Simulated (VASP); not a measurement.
# Rh2O (antifluorite type): single point with PBE

Rh2O (antifluorite type):

```xyz
3
Lattice="0.0000 2.6884 2.6884 2.6884 0.0000 2.6884 2.6884 2.6884 0.0000" Properties=species:S:1:pos:R:3 pbc="T T T"
Rh    1.3442    1.3442    1.3442
Rh    4.0326    4.0326    4.0326
O     0.0000    0.0000    0.0000
```

```
Program                : VASP 6.6.1
Task                   : single point
Functional             : PBE
Potentials or basis    : VASP PAW PBE potentials, release 64 (Rh_pv, O)
Cutoff                 : 520 eV
k mesh                 : 12 × 12 × 12
Occupations            : fermi-dirac, width 0.0612256 eV
Spin                   : no spin polarisation
Dipole correction      : no
Further INCAR settings : ALGO = Normal; EDIFF = 1e-06; NBANDS = 25
```

- Pressure: 0.1 GPa
- Band gap on the k mesh: zero (bands 18 and 19 overlap by 0.55 eV)

Levels at points of the mesh, in eV from the Fermi level:
```
           k point  band 15  band 16  band 17  band 18  band 19  band 20  band 21  band 22
(0.00, 0.00, 0.00)    -0.08    -0.08    -0.02    -0.02    -0.02     1.34     1.34     9.19
(0.50, 0.00, 0.00)    -1.96    -1.73    -1.73    -1.07     0.73     0.73     1.53     3.81
(0.50, 0.50, 0.00)    -1.37    -0.83    -0.83    -0.46     0.16     1.24     3.28     6.49
```

It took 55 s on 1 thread of AMD EPYC 9755 128-Core Processor, with other jobs on the host, peak memory 0.16 GiB.
